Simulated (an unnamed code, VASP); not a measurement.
AgBr in VASP and in the unnamed code

```xyz
2
Lattice="0.0000 2.8922 2.8922 2.8922 0.0000 2.8922 2.8922 2.8922 0.0000" Properties=species:S:1:pos:R:3 pbc="T T T"
Ag    0.0000    0.0000    0.0000
Br    2.8922    2.8922    2.8922
```

Alike in both runs: task single point; functional PBE; k mesh 7 × 7 × 7; occupations fermi-dirac, width 0.02 eV; no spin polarisation.

```csv
,VASP,unnamed code
version,VASP 6.6.1,unnamed code
potentials or method,"VASP PAW PBE potentials, release 64 (Ag, Br), cutoff 500 eV","all-electron LAPW, scalar-relativistic"
```

|  | VASP | unnamed code | unnamed code less VASP |
| --- | --- | --- | --- |
| gap on the k mesh at the Fermi level (eV) | 0.75 | 0.75 | +0.002 |
| pressure (GPa) | 1.2 | 1.2 | +0.04 |

The unnamed code ran all-electron here, and VASP with PAW potentials.
